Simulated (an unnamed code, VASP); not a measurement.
## Two plane-wave programs on In3Se

Contents of INCAR:

```
SYSTEM = In3Se
  PREC = Accurate
  ENCUT = 520
  EDIFF = 1E-6
  ISMEAR = -1
  SIGMA = 0.05
  LREAL = .False.
  LASPH = .True.
  NELM = 100
  ALGO = Normal
  ISIF = 2
  LWAVE = .False.
  LCHARG = .False.
  GGA = PE
  NBANDS = 30
```

The input KPOINTS:

```
Automatic mesh
0
Gamma
  6 6 6
  0 0 0
```

POSCAR

```
In3Se
1.0
    4.7388343927      0.0000000000      0.0000000000
    0.0000000000      4.7388343927      0.0000000000
    0.0000000000      0.0000000000      4.7388343927
In Se
3 1
Direct
    0.5000000000      0.5000000000      0.0000000000
    0.5000000000      0.0000000000      0.5000000000
    0.0000000000      0.5000000000      0.5000000000
    0.0000000000      0.0000000000      0.0000000000
```

The input input.yaml:

```yaml
crystal:
  lattice:
    - [4.7388343927, 0.0, 0.0]
    - [0.0, 4.7388343927, 0.0]
    - [0.0, 0.0, 4.7388343927]
  atoms:
    - { symbol: In, position: [0.5, 0.5, 0.0] }
    - { symbol: In, position: [0.5, 0.0, 0.5] }
    - { symbol: In, position: [0.0, 0.5, 0.5] }
    - { symbol: Se, position: [0.0, 0.0, 0.0] }
hamiltonian:
  xc: pbe
  pseudopotentials: { kind: paw }
kpoints:
  mp_grid: { grid: [6, 6, 6] }
scf:
  occupations: { method: fermi_dirac, width: 0.05 }
output:
  forces: true
  stress: true
  eigenvalues: true
```

Alike in both runs: task single point; functional PBE; k mesh 6 × 6 × 6; occupations fermi-dirac, width 0.05 eV; no spin polarisation.

```csv
,VASP,unnamed code
version,VASP 6.6.1,unnamed code
potentials or method,"VASP PAW PBE potentials, release 64 (In_d, Se)",unnamed-code PAW
plane-wave cutoff (eV),520,420
valence electrons in the cell,45,55
```

|  | VASP | unnamed code | unnamed code less VASP |
| --- | --- | --- | --- |
| gap on the k mesh at the Fermi level (eV) | none | none | - |
| pressure (GPa) | 1.2 | 1.2 | +0.03 |

A gap of «none» marks a metal or a gap that the smearing closes. VASP's potentials hold 45 valence electrons a cell and the unnamed code's 55, so a difference there can come from the potentials and not from the codes.

Cost of the runs:

|  | VASP | unnamed code |
| --- | --- | --- |
| wall time | not given | 1.6 s |
| run on | 1 core | 2 threads |
| processor | Intel Xeon Platinum 8488C (Sapphire Rapids) | AMD EPYC 7R43 (Zen 3) |
| launch command | `mpirun -np 1 vasp_std > vasp.out` | `dft run input.yaml --threads 2 --pin off --max-ram 5120MiB --backend cpu --events-out ev --progress --plain --runs-dir out` |

Each time is that of a single run on a host shared with other jobs, which can slow it. A run may also have computed things that aren't shown. The unnamed code was a development build. These times show the scale of the cost.
